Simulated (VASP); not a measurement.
# Ir (Im-3m) in VASP: relaxation of cell and atoms with LDA

Aim: the relaxation of cell and atoms of Ir with LDA.

Everything below comes from runs of VASP 6.6.1. Logs are shortened: lines on timing, memory, paths and dates and some standing lists are left out, and cuts for length are marked.

**1. The cell of the first run**

The structure is cubic, space group Im-3m (No. 229). The conventional cell has a = 3.047 Å, b = 3.047 Å, c = 3.047 Å, α = 90.00°, β = 90.00°, γ = 90.00°. Within 3.5 Å of Ir (site symmetry m-3m) lie 14 Ir at 2.64 to 3.05 Å.

This isn't the form of Ir at room conditions, which is fcc.

**2. Relaxation of cell and atoms, LDA**

INCAR reads:

```
SYSTEM = Ir
PREC = Accurate
ENCUT = 500
EDIFF = 1E-7
ISMEAR = -1
SIGMA = 0.1
LREAL = .FALSE.
LASPH = .TRUE.
NELM = 120
ALGO = Normal
ISIF = 3
LWAVE = .FALSE.
LCHARG = .FALSE.
GGA = CA
IBRION = 2
NSW = 80
EDIFFG = -0.01
GGA_COMPAT = .FALSE.
NELMIN = 4
```

KPOINTS reads:

```
regular mesh
0
G
  14 14 14
  0 0 0
```

POSCAR reads:

```
Ir
1.0
   -1.5236668997      1.5236668997      1.5236668997
    1.5236668997     -1.5236668997      1.5236668997
    1.5236668997      1.5236668997     -1.5236668997
Ir
1
Direct
    0.0000000000      0.0000000000      0.0000000000
```

Potentials or basis: VASP PAW LDA potentials, release 64 (Ir).

The run is started by

```sh
$ cat potpaw_LDA.64/Ir/POTCAR > POTCAR
$ mpirun -np 1 vasp_std > vasp.out
```

OUTCAR:

```text
SYSTEM = Ir
   PREC = Accurate
   ENCUT = 500
   EDIFF = 1E-7
   ISMEAR = -1
   LREAL = .FALSE.
   LASPH = .TRUE.
   NELM = 120
   ISIF = 3
   GGA = CA
   IBRION = 2
   NSW = 80
   EDIFFG = -0.01
   NELMIN = 4

 ion  position               nearest neighbor table
   1  0.000  0.000  0.000-

  LATTYP: Found a body centered cubic cell.
 ALAT       =     3.0473337994

  Lattice vectors:

 A1 = (  -1.5236668997,   1.5236668997,   1.5236668997)
 A2 = (   1.5236668997,  -1.5236668997,   1.5236668997)
 A3 = (   1.5236668997,   1.5236668997,  -1.5236668997)

Analysis of symmetry for initial positions (statically):
=====================================================================
 Subroutine PRICEL returns:
 Original cell was already a primitive cell.

 Routine SETGRP: Setting up the symmetry group for a
 body centered cubic supercell.

 Subroutine GETGRP returns: Found 48 space group operations
 (whereof 48 operations were pure point group operations)
 out of a pool of 48 trial point group operations.

The static configuration has the point symmetry O_h .

Analysis of symmetry for dynamics (positions and initial velocities):
=====================================================================
 Subroutine PRICEL returns:
 Original cell was already a primitive cell.

 Routine SETGRP: Setting up the symmetry group for a
 body centered cubic supercell.

 Subroutine GETGRP returns: Found 48 space group operations
 (whereof 48 operations were pure point group operations)
 out of a pool of 48 trial point group operations.

The dynamic configuration has the point symmetry O_h .

 Subroutine INISYM returns: Found 48 space group operations
 (whereof 48 operations are pure point group operations),
 and found     1 'primitive' translations

----------------------------------------------------------------------------------------

                                     Primitive cell

  volume of cell :      14.1491

  direct lattice vectors                    reciprocal lattice vectors
    -1.523666900  1.523666900  1.523666900     0.000000000  0.328155714  0.328155714
     1.523666900 -1.523666900  1.523666900     0.328155714  0.000000000  0.328155714
     1.523666900  1.523666900 -1.523666900     0.328155714  0.328155714  0.000000000

  length of vectors
     2.639068484  2.639068484  2.639068484     0.464082262  0.464082262  0.464082262

  position of ions in fractional coordinates (direct lattice)
     0.000000000  0.000000000  0.000000000

  ion indices of the primitive-cell ions
   primitive index   ion index
                 1           1

----------------------------------------------------------------------------------------

 KPOINTS: regular mesh

Automatic generation of k-mesh.
 Grid dimensions read from file:
 generate k-points for:   14   14   14

 Generating k-lattice:

  Cartesian coordinates                     Fractional coordinates (reciprocal lattice)
     0.000000000  0.023439694  0.023439694     0.071428571  0.000000000  0.000000000
     0.023439694  0.000000000  0.023439694     0.000000000  0.071428571  0.000000000
     0.023439694  0.023439694  0.000000000     0.000000000  0.000000000  0.071428571

  Length of vectors
     0.033148733  0.033148733  0.033148733

  Shift w.r.t. Gamma in fractional coordinates (k-lattice)
     0.000000000  0.000000000  0.000000000

 Subroutine IBZKPT returns following result:
 ===========================================

 Found    104 irreducible k-points:

 Following reciprocal coordinates:
            Coordinates               Weight
  0.000000  0.000000  0.000000      1.000000
  0.071429  0.000000  0.000000     12.000000
  0.142857  0.000000  0.000000     12.000000
  0.214286  0.000000  0.000000     12.000000
  0.285714  0.000000  0.000000     12.000000
  0.357143  0.000000  0.000000     12.000000
[... 16 lines left out ...]
  0.285714  0.285714  0.000000     24.000000
  0.357143  0.285714  0.000000     24.000000
 [... further k-points ...]
   k-points           NKPTS =    104   k-points in BZ     NKDIM =    104   number of bands    NBANDS=      8
   number of dos      NEDOS =    301   number of ions     NIONS =      1
   total plane-waves  NPLWV =   8000
   dimension x,y,z NGX =    20 NGY =   20 NGZ =   20
   dimension x,y,z NGXF=    40 NGYF=   40 NGZF=   40
   ions per type =               1
   NGX,Y,Z   is equivalent  to a cutoff of  12.60, 12.60, 12.60 a.u.
   NGXF,Y,Z  is equivalent  to a cutoff of  25.20, 25.20, 25.20 a.u.
 SYSTEM =  Ir
   PREC   = accura    normal or accurate (medium, high low for compatibility)
   ISTART =      0    job   : 0-new  1-cont  2-samecut
   ICHARG =      2    charge: 1-file 2-atom 10-const
   ISPIN  =      1    spin polarized calculation?
   LNONCOLLINEAR =      F non collinear calculations
   LSORBIT =      F    spin-orbit coupling
   LASPH  =      T    aspherical Exc in radial PAW
   ENCUT  =  500.0 eV  36.75 Ry    6.06 a.u.   4.81  4.81  4.81*2*pi/ulx,y,z
   NELM   =    120;   NELMIN=  4; NELMDL= -5     # of ELM steps
   EDIFF  = 0.1E-06   stopping-criterion for ELM
   LREAL  =      F    real-space projection
   EDIFFG = -.1E-01   stopping-criterion for IOM
   NSW    =     80    number of steps for IOM
   IBRION =      2    ionic relax: 0-MD 1-quasi-New 2-CG
   NFREE  =      1    steps in history (QN), initial steepest desc. (CG)
   ISIF   =      3    stress and relaxation
   ISYM   =      2    0-nonsym 1-usesym 2-fastsym
   POTIM  = 0.5000    time-step for ionic-motion
   TEBEG  =    0.0;   TEEND  =   0.0 temperature during run
   PSTRESS=    0.0 pullay stress
   NELECT =       9.0000    total number of electrons
   NUPDOWN=      -1.0000    fix difference up-down
   EMIN   =  10.00;   EMAX   =-10.00  energy-range for DOS
   EFERMI =   0.00;   METHOD = LEGACY
   ISMEAR =    -1;   SIGMA  =   0.10  broadening in eV -4-tet -1-fermi 0-gaus
   EFERMI_NEDOS =   21; number of points for ismear=-14 and -15
   IALGO  =     38    algorithm
   IMIX   =      4    mixing-type and parameters
     AMIX     =   0.40;   BMIX     =  1.00
     AMIX_MAG =   1.60;   BMIX_MAG =  1.00
  volume/ion in A,a.u.               =      14.15        95.48
  Fermi-wavevector in a.u.,A,eV,Ry     =   1.407923  2.660589 26.970118  1.982248
  Thomas-Fermi vector in A             =   2.530133
   LORBIT       =      0    0 simple, 1 ext, 2 COOP (PROOUT), +10 PAW based schemes
   GGA     = CA    functional components
   LHFCALC =     F    Hartree Fock is set to
   AEXX    =    0.0000 exact exchange contribution
   IVDW    =     0    specifies the selected vdW correction
   LEPSILON=     F    determine dielectric tensor
   LRPA    =     F    only Hartree local field effects (RPA)
 conjugate gradient relaxation of ions
 non-spin polarized calculation
  energy-cutoff  :      500.00
  volume of cell :       14.15
 maximum number of plane-waves:       370
   NGX =  9   NGY =  9   NGZ =  9

--------------------------------------- Ionic step        1  -------------------------------------------

 number of electron       8.9999999 magnetization

 Free energy of the ion-electron system (eV)
  ---------------------------------------------------
  ext. energy  EPLUGINS =         0.00000000
  ---------------------------------------------------
  free energy    TOTEN  =        -9.67875850 eV

  energy without entropy =       -9.61143715  energy(sigma->0) =       -9.64509783

 E-fermi :  10.0664     XC(G=0): -14.1253

 val. band max:       10.0640555827   @ k =   0.2857   0.2857   0.1429
 cond. band min:      10.0668456314   @ k =   0.2143   0.2143   0.2143
 fundamental gap:      0.0027900487
 Fermi energy:        10.0664112426

 k-point     1 :       0.0000    0.0000    0.0000
  band No.  band energies     occupation
      1      -0.7946      2.00000
      2       6.2949      2.00000
      3       6.2949      2.00000
      4       6.2949      2.00000
      5       9.4960      1.99335
      6       9.4960      1.99335
      7      27.0097      0.00000
      8      27.0097      0.00000

 k-point     2 :       0.0714    0.0000    0.0000
  band No.  band energies     occupation
      1      -0.5545      2.00000
      2       6.1823      2.00000
      3       6.2873      2.00000
      4       6.5101      2.00000
      5       9.3409      1.99859
      6       9.5035      1.99284
      7      27.1550      0.00000
      8      27.3707      0.00000

 k-point     3 :       0.1429    0.0000    0.0000
  band No.  band energies     occupation
      1       0.1243      2.00000
      2       5.8796      2.00000
      3       6.2349      2.00000
      4       7.1413      2.00000
      5       9.0406      1.99993
      6       9.5339      1.99031
      7      27.3517      0.00000
      8      27.9245      0.00000
[... 314 lines left out ...]
 VOLUME and BASIS-vectors are now :
 -----------------------------------------------------------------------------
  energy-cutoff  :      500.00
  volume of cell :       14.43
      direct lattice vectors                 reciprocal lattice vectors
    -1.533806459  1.533806459  1.533806459     0.000000000  0.325986370  0.325986370
     1.533806459 -1.533806459  1.533806459     0.325986370  0.000000000  0.325986370
     1.533806459  1.533806459 -1.533806459     0.325986370  0.325986370  0.000000000

 POSITION                                       TOTAL-FORCE (eV/Angst)
 -----------------------------------------------------------------------------------
     -0.00000      0.00000      0.00000         0.000000      0.000000     -0.000000
 -----------------------------------------------------------------------------------
    total drift:                                0.000000     -0.000000      0.000000

  FREE ENERGIE OF THE ION-ELECTRON SYSTEM (eV)
  ---------------------------------------------------
  free  energy   TOTEN  =        -9.6848554560 eV

  energy  without entropy=       -9.6157984299  energy(sigma->0) =       -9.65032694

--------------------------------------- Ionic step        4  -------------------------------------------

 number of electron       8.9999999 magnetization

 Free energy of the ion-electron system (eV)
  ---------------------------------------------------
  ext. energy  EPLUGINS =         0.00000000
  ---------------------------------------------------
  free energy    TOTEN  =        -9.68486221 eV

  energy without entropy =       -9.61586001  energy(sigma->0) =       -9.65036111

 E-fermi :   9.7375     XC(G=0): -14.0144

 val. band max:        9.7372964516   @ k =   0.2857   0.1429  -0.0000
 cond. band min:       9.7520252911   @ k =   0.3571   0.0714  -0.0000
 fundamental gap:      0.0147288394
 Fermi energy:         9.7374772115

 k-point     1 :       0.0000    0.0000    0.0000
  band No.  band energies     occupation
      1      -0.9248      2.00000
      2       6.0739      2.00000
      3       6.0739      2.00000
      4       6.0739      2.00000
      5       9.1909      1.99158
      6       9.1909      1.99158
      7      26.6785      0.00000
      8      26.6785      0.00000

 k-point     2 :       0.0714    0.0000    0.0000
  band No.  band energies     occupation
      1      -0.6896      2.00000
      2       5.9650      2.00000
      3       6.0669      2.00000
      4       6.2832      2.00000
      5       9.0418      1.99810
      6       9.1983      1.99093
      7      26.8173      0.00000
      8      27.0033      0.00000

 k-point     3 :       0.1429    0.0000    0.0000
  band No.  band energies     occupation
      1      -0.0235      2.00000
      2       5.6719      2.00000
      3       6.0172      2.00000
      4       6.8970      2.00000
      5       8.7519      1.99990
      6       9.2278      1.98784
      7      26.9936      0.00000
      8      27.5044      0.00000
[... 244 lines left out ...]
 VOLUME and BASIS-vectors are now :
 -----------------------------------------------------------------------------
  energy-cutoff  :      500.00
  volume of cell :       14.42
      direct lattice vectors                 reciprocal lattice vectors
    -1.533486340  1.533486340  1.533486340     0.000000000  0.326054421  0.326054421
     1.533486340 -1.533486340  1.533486340     0.326054421  0.000000000  0.326054421
     1.533486340  1.533486340 -1.533486340     0.326054421  0.326054421  0.000000000

 POSITION                                       TOTAL-FORCE (eV/Angst)
 -----------------------------------------------------------------------------------
     -0.00000      0.00000      0.00000         0.000000      0.000000      0.000000
 -----------------------------------------------------------------------------------
    total drift:                                0.000000     -0.000000      0.000000

  FREE ENERGIE OF THE ION-ELECTRON SYSTEM (eV)
  ---------------------------------------------------
  free  energy   TOTEN  =        -9.6848622050 eV

  energy  without entropy=       -9.6158600118  energy(sigma->0) =       -9.65036111

 reached required accuracy - stopping structural energy minimisation
```

It took 22 s on 1 thread of Intel Xeon 8481C, shared host; peak memory 0.14 GiB.

Results:

```
Free energy                           : -9.6849 eV
Relaxed volume                        : 14.42 Å³/atom
Relaxed cell                          : a = 2.656 Å, b = 2.656 Å, c = 2.656 Å, α = 109.47°, β = 109.47°, γ = 109.47°
Space group after relaxing (to 0.1 Å) : Im-3m (No. 229)
Energy gained by relaxing             : 6.1 meV/atom
Ionic steps                           : 4
Pressure after relaxing               : 0.0 GPa
Band gap on the k mesh                : zero (an odd number of electrons rules out a gap without spin polarisation)
```

The path:
```tsv
step	energy change (eV)	largest force (eV/Å)	pressure (GPa)	volume (Å³)
1	0.0000	0.0000	7.25	14.15
2	0.0716	0.0000	-21.50	15.50
3	-0.0061	0.0000	-0.23	14.43
4	-0.0061	0.0000	-0.01	14.42
```

Final structure:
```
Ir
1.0
    -1.53349    1.53349    1.53349
     1.53349   -1.53349    1.53349
     1.53349    1.53349   -1.53349
Ir
1
Direct
  0.00000 0.00000 0.00000
```

Caveat: spin-orbit coupling is left out, which moves the levels of the heavy elements.
